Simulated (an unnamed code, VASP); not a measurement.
## Two plane-wave programs on CaSe

Contents of POSCAR:

```
CaSe
1.0
    0.0000000000      2.9378597593      2.9378597593
    2.9378597593      0.0000000000      2.9378597593
    2.9378597593      2.9378597593      0.0000000000
Ca Se
1 1
Direct
    0.0000000000      0.0000000000      0.0000000000
    0.5000000000      0.5000000000      0.5000000000
```

The input INCAR.step1:

```
PREC = Accurate
ENCUT = 520
EDIFF = 1E-5
ISMEAR = 0
SIGMA = 0.01
LREAL = False
LASPH = True
NELM = 80
ALGO = Normal
ISIF = 2
LWAVE = True
LCHARG = False
NBANDS = 15
GGA = PE
KPAR = 2
```

The input INCAR.step2:

```
PREC = Accurate
ENCUT = 520
EDIFF = 1E-7
ISMEAR = 0
SIGMA = 0.01
LREAL = False
LASPH = True
NELM = 80
ALGO = Normal
ISIF = 2
LWAVE = False
LCHARG = False
GGA = PE
LHFCALC = True
HFSCREEN = 0.2079
PRECFOCK = Normal
NBANDS = 15
ISTART = 1
KPAR = 2
```

File KPOINTS:

```
regular mesh
0
Gamma
  6 6 6
```

Input for the unnamed code:

```yaml
crystal:
  lattice:
    - [0.0, 2.9378597593, 2.9378597593]
    - [2.9378597593, 0.0, 2.9378597593]
    - [2.9378597593, 2.9378597593, 0.0]
  atoms:
    - { symbol: Ca, position: [0.0, 0.0, 0.0] }
    - { symbol: Se, position: [0.5, 0.5, 0.5] }
kpoints:
  mp_grid: { grid: [6, 6, 6] }
  band_path:
    path:
      - [0.0, 0.0, 0.0]
      - [0.5, 0.0, 0.5]
      - [0.625, 0.25, 0.625]
      - [0.375, 0.375, 0.75]
      - [0.5, 0.5, 0.5]
      - [0.5, 0.25, 0.75]
      - [0.0, 0.5, 0.5]
    npoints: 1
hamiltonian:
  xc: hse06
scf:
  occupations: { method: fixed }
  n_extra_bands: 4
output:
  forces: true
  stress: true
  eigenvalues: true
```

Change from the starting cell: hydrostatic strain -1.0%.

Alike in both runs: task single point; functional HSE06; k mesh 6 × 6 × 6; no spin polarisation.

|  | VASP | unnamed code |
| --- | --- | --- |
| version | VASP 6.6.1 | unnamed code |
| potentials or method | VASP PAW PBE potentials, release 64 (Ca_sv, Se) | plane waves, PAW |
| plane-wave cutoff (eV) | 520 | 420 |
| occupations | gaussian, width 0.01 eV | fixed |
| valence electrons in the cell | 16 | 26 |

VASP gave:

| Quantity | Value |
| --- | --- |
| gap on the k mesh at the Fermi level (eV) | 2.93 |
| pressure (GPa) | 1.9 |

Which values does the unnamed code return?

gap on the k mesh at the Fermi level (eV): 2.92; pressure (GPa): 1.8.

VASP's potentials hold 16 valence electrons a cell and the unnamed code's 26, so a difference there can come from the potentials and not from the codes. The unnamed code's warnings: stress exchange threshold loose, stress scf threshold loose.

Run times:

- unnamed code: 212 s of wall time on 2 threads (processor not recorded), started by `dft run input.yaml --threads 2 --pin off --max-ram 2211MiB --backend cpu --events-out ev --progress --plain --runs-dir out`.

Each run was timed once on a shared host, so it is rough. A run may also have computed things that aren't shown. The unnamed code was a development build. These times show the scale of the cost.
